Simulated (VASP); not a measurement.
# Pd (Fm-3m) in VASP: a series of runs

Runs on Pd. Level: LDA. Tasks: relaxation of volume and atoms at fixed shape, single point.

Everything below comes from runs of VASP 6.6.1. Logs are shortened: lines on timing, memory, paths and dates and some standing lists are left out, and cuts for length are marked.

### 1 The cell of the first run

Symmetry: Fm-3m, No. 225, cubic system. The conventional cell has a = 3.890 Å, b = 3.890 Å, c = 3.890 Å, α = 90.00°, β = 90.00°, γ = 90.00°. Pd (site symmetry m-3m) has 12 Pd at 2.75 Å within 3.6 Å.

### 2 Relaxation of volume and atoms at fixed shape, LDA

INCAR

```
PREC = Accurate
ENCUT = 500
EDIFF = 1E-7
ISMEAR = -1
SIGMA = 0.1
LREAL = False
LASPH = True
NELM = 120
ALGO = Normal
ISIF = 8
LWAVE = False
LCHARG = False
IBRION = 2
NSW = 60
EDIFFG = -0.01
GGA_COMPAT = False
NELMIN = 4
```

KPOINTS

```
regular mesh
0
Gamma
  5 5 5
```

POSCAR

```
Pd
1.0
    3.8900000000      0.0000000000      0.0000000000
    0.0000000000      3.8900000000      0.0000000000
    0.0000000000      0.0000000000      3.8900000000
Pd
4
Direct
    0.0000000000      0.0000000000      0.0000000000
    0.0000000000      0.5000000000      0.5000000000
    0.5000000000      0.0000000000      0.5000000000
    0.5000000000      0.5000000000      0.0000000000
```

Potentials or basis: VASP PAW LDA potentials, release 64 (Pd).

The run is started by

```
$ cat potpaw_LDA.64/Pd/POTCAR > POTCAR
$ mpirun -np 1 vasp_std > vasp.out
```

OUTCAR:

```text
PREC = Accurate
   ENCUT = 500
   EDIFF = 1E-7
   ISMEAR = -1
   LREAL = False
   LASPH = True
   NELM = 120
   ISIF = 8
   IBRION = 2
   NSW = 60
   EDIFFG = -0.01
   NELMIN = 4

 ion  position               nearest neighbor table
   1  0.000  0.000  0.000-   2 2.75   3 2.75   4 2.75   2 2.75   3 2.75   2 2.75   4 2.75   2 2.75
                             3 2.75   4 2.75   3 2.75   4 2.75
   2  0.000  0.500  0.500-   1 2.75   3 2.75   4 2.75   1 2.75   4 2.75   1 2.75   3 2.75   1 2.75
                             3 2.75   4 2.75   4 2.75   3 2.75
   3  0.500  0.000  0.500-   1 2.75   2 2.75   4 2.75   1 2.75   4 2.75   2 2.75   4 2.75   4 2.75
                             1 2.75   2 2.75   1 2.75   2 2.75
   4  0.500  0.500  0.000-   1 2.75   2 2.75   3 2.75   2 2.75   3 2.75   1 2.75   3 2.75   3 2.75
                             1 2.75   2 2.75   2 2.75   1 2.75

  LATTYP: Found a simple cubic cell.
 ALAT       =     3.8900000000

  Lattice vectors:

 A1 = (   3.8900000000,   0.0000000000,   0.0000000000)
 A2 = (   0.0000000000,   3.8900000000,   0.0000000000)
 A3 = (   0.0000000000,   0.0000000000,   3.8900000000)

Analysis of symmetry for initial positions (statically):
=====================================================================
 Subroutine PRICEL returns following result:

  LATTYP: Found a face centered cubic cell.
 ALAT       =     3.8900000000

  Lattice vectors:

 A1 = (   1.9450000000,  -1.9450000000,   0.0000000000)
 A2 = (   1.9450000000,   0.0000000000,   1.9450000000)
 A3 = (   0.0000000000,  -1.9450000000,   1.9450000000)

   4 primitive cells build up your supercell.

 Routine SETGRP: Setting up the symmetry group for a
 simple cubic supercell.

 Subroutine GETGRP returns: Found 48 space group operations
 (whereof 48 operations were pure point group operations)
 out of a pool of 48 trial point group operations.

The static configuration has the point symmetry O_h .

Analysis of symmetry for dynamics (positions and initial velocities):
=====================================================================
 Subroutine PRICEL returns following result:

  LATTYP: Found a face centered cubic cell.
 ALAT       =     3.8900000000

  Lattice vectors:

 A1 = (   1.9450000000,  -1.9450000000,   0.0000000000)
 A2 = (   1.9450000000,   0.0000000000,   1.9450000000)
 A3 = (   0.0000000000,  -1.9450000000,   1.9450000000)

   4 primitive cells build up your supercell.

 Routine SETGRP: Setting up the symmetry group for a
 simple cubic supercell.

 Subroutine GETGRP returns: Found 48 space group operations
 (whereof 48 operations were pure point group operations)
 out of a pool of 48 trial point group operations.

The dynamic configuration has the point symmetry O_h .

 Subroutine INISYM returns: Found 48 space group operations
 (whereof 48 operations are pure point group operations),
 and found     4 'primitive' translations

----------------------------------------------------------------------------------------

                                     Primitive cell

  volume of cell :      14.7160

  direct lattice vectors                    reciprocal lattice vectors
     1.945000000 -1.945000000  0.000000000     0.257069409 -0.257069409 -0.257069409
     1.945000000  0.000000000  1.945000000     0.257069409  0.257069409  0.257069409
     0.000000000 -1.945000000  1.945000000    -0.257069409 -0.257069409  0.257069409

  length of vectors
     2.750645379  2.750645379  2.750645379     0.445257277  0.445257277  0.445257277

  position of ions in fractional coordinates (direct lattice)
     0.000000000  0.000000000  0.000000000

  ion indices of the primitive-cell ions
   primitive index   ion index
                 1           1

----------------------------------------------------------------------------------------

 KPOINTS: regular mesh

Automatic generation of k-mesh.
 Grid dimensions read from file:
 generate k-points for:    5    5    5

 Generating k-lattice:

  Cartesian coordinates                     Fractional coordinates (reciprocal lattice)
     0.051413882  0.000000000  0.000000000     0.200000000  0.000000000  0.000000000
     0.000000000  0.051413882  0.000000000     0.000000000  0.200000000  0.000000000
     0.000000000  0.000000000  0.051413882     0.000000000  0.000000000  0.200000000

  Length of vectors
     0.051413882  0.051413882  0.051413882

  Shift w.r.t. Gamma in fractional coordinates (k-lattice)
     0.000000000  0.000000000  0.000000000

 Subroutine IBZKPT returns following result:
 ===========================================

 Found     10 irreducible k-points:

 Following reciprocal coordinates:
            Coordinates               Weight
  0.000000  0.000000  0.000000      1.000000
  0.200000  0.000000  0.000000      6.000000
  0.400000  0.000000  0.000000      6.000000
  0.200000  0.200000  0.000000     12.000000
  0.400000  0.200000  0.000000     24.000000
  0.400000  0.400000  0.000000     12.000000
  0.200000  0.200000  0.200000      8.000000
  0.400000  0.200000  0.200000     24.000000
  0.400000  0.400000  0.200000     24.000000
  0.400000  0.400000  0.400000      8.000000
   k-points           NKPTS =     10   k-points in BZ     NKDIM =     10   number of bands    NBANDS=     24
   number of dos      NEDOS =    301   number of ions     NIONS =      4
   total plane-waves  NPLWV =  21952
   dimension x,y,z NGX =    28 NGY =   28 NGZ =   28
   dimension x,y,z NGXF=    56 NGYF=   56 NGZF=   56
   ions per type =               4
   NGX,Y,Z   is equivalent  to a cutoff of  11.97, 11.97, 11.97 a.u.
   NGXF,Y,Z  is equivalent  to a cutoff of  23.93, 23.93, 23.93 a.u.
 SYSTEM =  unknown system
   PREC   = accura    normal or accurate (medium, high low for compatibility)
   ISTART =      0    job   : 0-new  1-cont  2-samecut
   ICHARG =      2    charge: 1-file 2-atom 10-const
   ISPIN  =      1    spin polarized calculation?
   LNONCOLLINEAR =      F non collinear calculations
   LSORBIT =      F    spin-orbit coupling
   LASPH  =      T    aspherical Exc in radial PAW
   ENCUT  =  500.0 eV  36.75 Ry    6.06 a.u.   7.09  7.09  7.09*2*pi/ulx,y,z
   NELM   =    120;   NELMIN=  4; NELMDL= -5     # of ELM steps
   EDIFF  = 0.1E-06   stopping-criterion for ELM
   LREAL  =      F    real-space projection
   EDIFFG = -.1E-01   stopping-criterion for IOM
   NSW    =     60    number of steps for IOM
   IBRION =      2    ionic relax: 0-MD 1-quasi-New 2-CG
   NFREE  =      1    steps in history (QN), initial steepest desc. (CG)
   ISIF   =      8    stress and relaxation
   ISYM   =      2    0-nonsym 1-usesym 2-fastsym
   POTIM  = 0.5000    time-step for ionic-motion
   TEBEG  =    0.0;   TEEND  =   0.0 temperature during run
   PSTRESS=    0.0 pullay stress
   NELECT =      40.0000    total number of electrons
   NUPDOWN=      -1.0000    fix difference up-down
   EMIN   =  10.00;   EMAX   =-10.00  energy-range for DOS
   EFERMI =   0.00;   METHOD = LEGACY
   ISMEAR =    -1;   SIGMA  =   0.10  broadening in eV -4-tet -1-fermi 0-gaus
   EFERMI_NEDOS =   21; number of points for ismear=-14 and -15
   IALGO  =     38    algorithm
   IMIX   =      4    mixing-type and parameters
     AMIX     =   0.40;   BMIX     =  1.00
     AMIX_MAG =   1.60;   BMIX_MAG =  1.00
  volume/ion in A,a.u.               =      14.72        99.31
  Fermi-wavevector in a.u.,A,eV,Ry     =   1.439280  2.719844 28.184827  2.071526
  Thomas-Fermi vector in A             =   2.558153
   LORBIT       =      0    0 simple, 1 ext, 2 COOP (PROOUT), +10 PAW based schemes
   GGA     = CA    functional components
   LHFCALC =     F    Hartree Fock is set to
   AEXX    =    0.0000 exact exchange contribution
   IVDW    =     0    specifies the selected vdW correction
   LEPSILON=     F    determine dielectric tensor
   LRPA    =     F    only Hartree local field effects (RPA)
 conjugate gradient relaxation of ions
 non-spin polarized calculation
  energy-cutoff  :      500.00
  volume of cell :       58.86
 maximum number of plane-waves:      1504
   NGX = 15   NGY = 15   NGZ = 15

--------------------------------------- Ionic step        1  -------------------------------------------

 number of electron      40.0000018 magnetization

 Free energy of the ion-electron system (eV)
  ---------------------------------------------------
  ext. energy  EPLUGINS =         0.00000000
  ---------------------------------------------------
  free energy    TOTEN  =       -26.09238784 eV

  energy without entropy =      -25.86033210  energy(sigma->0) =      -25.97635997

 E-fermi :   9.6494     XC(G=0): -13.5323

 val. band max:        9.6260767922   @ k =   0.4000   0.4000   0.4000
 cond. band min:       9.7327332020   @ k =   0.2000   0.2000   0.2000
 fundamental gap:      0.1066564098
 Fermi energy:         9.6493618427

 k-point     1 :       0.0000    0.0000    0.0000
  band No.  band energies     occupation
      1       2.3762      2.00000
      2       4.1801      2.00000
      3       4.1801      2.00000
      4       4.1801      2.00000
      5       4.4618      2.00000
      6       4.4618      2.00000
[... 16 lines left out ...]
     23      12.8814      0.00000
     24      12.8814      0.00000

 k-point     2 :       0.2000    0.0000    0.0000
  band No.  band energies     occupation
      1       2.8542      2.00000
      2       4.3967      2.00000
      3       4.4825      2.00000
      4       4.4825      2.00000
      5       4.6471      2.00000
      6       4.7452      2.00000
[... 321 lines left out ...]
 VOLUME and BASIS-vectors are now :
 -----------------------------------------------------------------------------
  energy-cutoff  :      500.00
  volume of cell :       56.73
      direct lattice vectors                 reciprocal lattice vectors
     3.842371991  0.000000000  0.000000000     0.260255905  0.000000000  0.000000000
     0.000000000  3.842371991  0.000000000     0.000000000  0.260255905  0.000000000
     0.000000000  0.000000000  3.842371991     0.000000000  0.000000000  0.260255905

 POSITION                                       TOTAL-FORCE (eV/Angst)
 -----------------------------------------------------------------------------------
      0.00000      0.00000      0.00000         0.000000     -0.000000      0.000000
      0.00000      1.92119      1.92119         0.000000      0.000000      0.000000
      1.92119      0.00000      1.92119        -0.000000      0.000000     -0.000000
      1.92119      1.92119      0.00000        -0.000000     -0.000000     -0.000000
 -----------------------------------------------------------------------------------
    total drift:                                0.000000      0.000000      0.000000

  FREE ENERGIE OF THE ION-ELECTRON SYSTEM (eV)
  ---------------------------------------------------
  free  energy   TOTEN  =       -26.1468029946 eV

  energy  without entropy=      -25.9243117511  energy(sigma->0) =      -26.03555737

--------------------------------------- Ionic step        4  -------------------------------------------

 number of electron      40.0000042 magnetization

 Free energy of the ion-electron system (eV)
  ---------------------------------------------------
  ext. energy  EPLUGINS =         0.00000000
  ---------------------------------------------------
  free energy    TOTEN  =       -26.14682673 eV

  energy without entropy =      -25.92452470  energy(sigma->0) =      -26.03567571

 E-fermi :  10.3144     XC(G=0): -13.7637

 val. band max:       10.2966229584   @ k =   0.4000   0.4000   0.4000
 cond. band min:      10.4108255239   @ k =   0.2000   0.2000   0.2000
 fundamental gap:      0.1142025655
 Fermi energy:        10.3144318549

 k-point     1 :       0.0000    0.0000    0.0000
  band No.  band energies     occupation
      1       2.7408      2.00000
      2       4.5104      2.00000
      3       4.5104      2.00000
      4       4.5104      2.00000
      5       4.8096      2.00000
      6       4.8096      2.00000
[... 16 lines left out ...]
     23      13.5424      0.00000
     24      13.5424      0.00000

 k-point     2 :       0.2000    0.0000    0.0000
  band No.  band energies     occupation
      1       3.2348      2.00000
      2       4.7431      2.00000
      3       4.8283      2.00000
      4       4.8283      2.00000
      5       5.0047      2.00000
      6       5.1105      2.00000
[... 245 lines left out ...]
 VOLUME and BASIS-vectors are now :
 -----------------------------------------------------------------------------
  energy-cutoff  :      500.00
  volume of cell :       56.69
      direct lattice vectors                 reciprocal lattice vectors
     3.841419430  0.000000000  0.000000000     0.260320441  0.000000000  0.000000000
     0.000000000  3.841419430  0.000000000     0.000000000  0.260320441  0.000000000
     0.000000000  0.000000000  3.841419430     0.000000000  0.000000000  0.260320441

 POSITION                                       TOTAL-FORCE (eV/Angst)
 -----------------------------------------------------------------------------------
      0.00000      0.00000      3.84142         0.000000     -0.000000      0.000000
      0.00000      1.92071      1.92071         0.000000      0.000000     -0.000000
      1.92071      0.00000      1.92071        -0.000000      0.000000     -0.000000
      1.92071      1.92071      3.84142        -0.000000     -0.000000      0.000000
 -----------------------------------------------------------------------------------
    total drift:                                0.000000     -0.000000      0.000000

  FREE ENERGIE OF THE ION-ELECTRON SYSTEM (eV)
  ---------------------------------------------------
  free  energy   TOTEN  =       -26.1468267274 eV

  energy  without entropy=      -25.9245246998  energy(sigma->0) =      -26.03567571

 reached required accuracy - stopping structural energy minimisation
```

It took 20 s on 1 thread of Intel Xeon 8481C, shared host; peak memory 0.15 GiB.

Results:

- Free energy: -26.1468 eV
- Relaxed volume: 14.17 Å³/atom
- Relaxed cell: a = 3.841 Å, b = 3.841 Å, c = 3.841 Å, α = 90.00°, β = 90.00°, γ = 90.00°
- Space group after relaxing (to 0.1 Å): Fm-3m (No. 225)
- Energy gained by relaxing: 13.6 meV/atom
- Ionic steps: 4
- Pressure after relaxing: 0.0 GPa
- Band gap on the k mesh: zero (bands 20 and 21 overlap by 0.47 eV)

Step by step:
```csv
step,energy change (eV),largest force (eV/Å),pressure (GPa),volume (Å³)
1,0.0000,0.0000,-7.69,58.86
2,0.1346,0.0000,17.89,53.05
3,-0.0544,0.0000,-0.18,56.73
4,-0.0544,0.0000,0.00,56.69
```

Final structure:
```xyz
4
Lattice="3.8414 0.0000 0.0000 0.0000 3.8414 0.0000 0.0000 0.0000 3.8414" Properties=species:S:1:pos:R:3 pbc="T T T"
Pd    0.0000    0.0000    3.8414
Pd    0.0000    1.9207    1.9207
Pd    1.9207    0.0000    1.9207
Pd    1.9207    1.9207    3.8414
```

### 3 Single point, LDA

This run uses another cell than the first one, of 14.15 Å³/atom.

INCAR

```
ALGO = Normal
EDIFF = 1E-6
ENCUT = 500
GGA_COMPAT = False
ISIF = 2
ISMEAR = -1
LASPH = True
LCHARG = False
LREAL = False
LWAVE = False
NBANDS = 28
NELM = 120
PREC = Accurate
SIGMA = 0.1
```

KPOINTS

```
k-points
0
Gamma
  5 5 5
```

POSCAR

```
Pd
1.0
    3.8396774568      0.0000000000      0.0000000000
    0.0000000000      3.8396774568      0.0000000000
    0.0000000000      0.0000000000      3.8396774568
Pd
4
Direct
    0.0000000000      0.0000000000      0.0000000000
    0.0000000000      0.5000000000      0.5000000000
    0.5000000000      0.0000000000      0.5000000000
    0.5000000000      0.5000000000      0.0000000000
```

Potentials or basis: VASP PAW LDA potentials, release 64 (Pd).

The run is started by

```
$ cat potpaw_LDA.64/Pd/POTCAR > POTCAR
$ mpirun -np 1 vasp_std > vasp.out
```

It took 9.6 s on 1 thread of Intel Xeon 8481C, shared host; peak memory 0.14 GiB.

The run converged. Its results:

```yaml
Free_energy: -26.1458 eV
Pressure: 0.3 GPa
Band_gap_on_the_k_mesh: zero (bands 20 and 21 overlap by 0.47 eV)
```

Levels at points of the mesh, in eV from the Fermi level:
```
           k point  band 18  band 19  band 20  band 21  band 22  band 23
(0.00, 0.00, 0.00)     0.30     0.30     0.30     0.30     3.23     3.23
```

The gap in the log of VASP goes by the Fermi energy; the results here count the filled bands.